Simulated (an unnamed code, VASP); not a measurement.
# Si in VASP and in the unnamed code

```xyz
2
Lattice="3.6460 0.0000 0.0000 -1.8230 3.1575 0.0000 0.0000 0.0000 28.0000" Properties=species:S:1:pos:R:3 pbc="T T T"
Si    0.0000    2.1050   14.4285
Si    1.8230    1.0525   13.5715
```

Alike in both runs: task single point; functional LDA; k mesh 15 × 15 × 1; occupations gaussian, width 0.1 eV; no spin polarisation.

|  | VASP | unnamed code |
| --- | --- | --- |
| version | VASP 6.6.1 | unnamed code |
| potentials or method | VASP PAW LDA potentials, release 64 (Si), cutoff 520 eV | scalar-relativistic, plane waves, PAW |
| valence electrons in the cell | 8 | 8 |

|  | VASP | unnamed code | unnamed code less VASP |
| --- | --- | --- | --- |
| gap on the k mesh at the Fermi level (eV) | none | none | - |
| rms of the force components (eV/Å) | 0.629 | 0.630 | +0.0013 |

LDA's correlation is that of Perdew and Zunger in VASP and of Perdew and Wang (1992) in the unnamed code. Atom by atom the forces differ by 0.001 eV/Å (rms over components). A gap of «none» marks a metal or a gap that the smearing closes.

Time and hardware:

- unnamed code: 6.1 s of wall time on 1 thread of an Arm Neoverse V1, started by `dft run input.yaml --threads 1 --pin off --max-ram 3072MiB --backend cpu --events-out ev --progress --plain --runs-dir out`.

Each run was timed once on a host shared with other jobs, which can slow it. A time includes anything else that the run computed. The unnamed code was a development build.
